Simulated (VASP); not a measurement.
The system is PtSe2.

```
Pt Se
1.0
     3.60596    0.00000    0.00000
    -1.80298    3.12285    0.00000
     0.00000    0.00000    5.64720
Pt Se
1 2
Direct
  0.00000 0.00000 0.00000
  0.66667 0.33333 0.76405
  0.33333 0.66667 0.23595
```

This cell differs from its parent crystal: equal strain along all axes, cell held: -3.0 %.

- Program: VASP 6.6.1
- Task: relaxation of the atoms
- Functional: r2SCAN
- Potentials or basis: VASP PAW PBE potentials, release 64 (Pt, Se)
- Cutoff: 520 eV
- k mesh: 12 × 12 × 6
- Occupations: gaussian, width 0.02 eV
- Spin: no spin polarisation

At the start: pressure 8.0 GPa; volume 21.20 Å³/atom.

Where does the relaxation end?

Over 3 steps the energy falls by 5.0 meV/atom at a fixed cell; space group P-3m1 (No. 164, to 0.1 Å) before and after.

The path:
| step | energy change (eV) | largest force (eV/Å) | pressure (GPa) |
| --- | --- | --- | --- |
| 1 | 0.0000 | 0.4634 | 7.96 |
| 2 | -0.0135 | 0.1476 | 6.32 |
| 3 | -0.0151 | 0.0061 | 5.53 |

Final structure:
```
Pt Se
1.0
     3.60596    0.00000    0.00000
    -1.80298    3.12285    0.00000
     0.00000    0.00000    5.64720
Pt Se
1 2
Direct
  0.00000 0.00000 0.00000
  0.66667 0.33333 0.75809
  0.33333 0.66667 0.24191
```

Caveat: the cell differs from its parent crystal (equal strain along all axes, cell held: -3.0 %); the PAW data sets were made with another functional, which shifts forces and pressure a little.

The r2SCAN relaxation behind this (3 atoms in its input) took 3.5 min on 4 MPI ranks of Intel Xeon Platinum 8488C (Sapphire Rapids). Launch command: `mpirun -np 4 vasp_std > vasp.out`. The host was shared with other jobs.
